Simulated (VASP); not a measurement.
Set up this calculation in VASP 6.6.1, as the native input.

```yaml
Task: single point
Functional: r2SCAN
Potentials_or_basis: VASP PAW PBE potentials, release 64 (Hg, Te)
Cutoff: 550 eV
k_mesh: 6 × 6 × 6
Occupations: fermi-dirac, width 0.02 eV
Spin: no spin polarisation
Dipole_correction: no
Further_INCAR_settings: ALGO = Normal; EDIFF = 1e-06; NBANDS = 16
```

Crystal: HgTe.

```
CELL_PARAMETERS angstrom
0.00000 3.31094 3.02997
3.31094 0.00000 3.02997
3.31094 3.31094 0.00000
ATOMIC_POSITIONS crystal
Hg 0.00000 0.00000 0.00000
Te 0.25000 0.25000 0.25000
```

The input as run:

POSCAR

```
HgTe
1.0
    0.0000000000      3.3109350000      3.0299745499
    3.3109350000      0.0000000000      3.0299745499
    3.3109350000      3.3109350000      0.0000000000
Hg Te
1 1
Direct
    0.0000000000      0.0000000000      0.0000000000
    0.2500000000      0.2500000000      0.2500000000
```

INCAR.step1

```
SYSTEM = HgTe
PREC     = Accurate       ! precision mode
ENCUT    = 550            ! plane-wave cutoff, eV
ISMEAR   = -1             ! smearing method
SIGMA    = 0.02           ! smearing width, eV
LREAL    = .FALSE.        ! projectors in reciprocal space
LASPH    = .TRUE.         ! aspherical terms in the spheres
NELM     = 120            ! most SCF steps
NBANDS   = 16             ! bands
GGA      = PE             ! functional
ALGO     = Normal         ! electronic algorithm
EDIFF    = 1E-5           ! SCF threshold, eV
LWAVE    = .TRUE.         ! write WAVECAR
LCHARG   = .FALSE.        ! write CHGCAR
GGA_COMPAT= .FALSE.
```

INCAR.step2

```
SYSTEM = HgTe
PREC     = Accurate       ! precision mode
ENCUT    = 550            ! plane-wave cutoff, eV
EDIFF    = 1E-6           ! SCF threshold, eV
ISMEAR   = -1             ! smearing method
SIGMA    = 0.02           ! smearing width, eV
LREAL    = .FALSE.        ! projectors in reciprocal space
LASPH    = .TRUE.         ! aspherical terms in the spheres
NELM     = 120            ! most SCF steps
ALGO     = Normal         ! electronic algorithm
ISIF     = 2              ! what is computed and relaxed
LWAVE    = .FALSE.        ! write WAVECAR
LCHARG   = .FALSE.        ! write CHGCAR
METAGGA  = R2SCAN         ! meta-GGA
LMIXTAU  = .TRUE.       
NBANDS   = 16             ! bands
ISTART   = 1            
GGA_COMPAT= .FALSE.
```

KPOINTS

```
Automatic mesh
0
G
  6 6 6
  0 0 0
```

Potentials or basis: VASP PAW PBE potentials, release 64 (Hg, Te).

Launch:

```sh
$ cat potpaw_PBE.64/Hg/POTCAR potpaw_PBE.64/Te/POTCAR > POTCAR
$ cp INCAR.step1 INCAR
$ mpirun -np 1 vasp_std > vasp.out
$ cp INCAR.step2 INCAR
$ mpirun -np 1 vasp_std > vasp.out
```

Results of the run:

```yaml
Pressure: 3.2 GPa
Band_gap_on_the_k_mesh: 0.27 eV
```

Caveat: the cell stands under pressure; the PAW data sets were made with another functional, which shifts forces and pressure a little; spin-orbit coupling is left out, which moves the levels of the heavy elements.

Run time: 72 s on 1 thread of Intel Xeon 8481C, with other jobs on the host, peak memory 0.23 GiB.
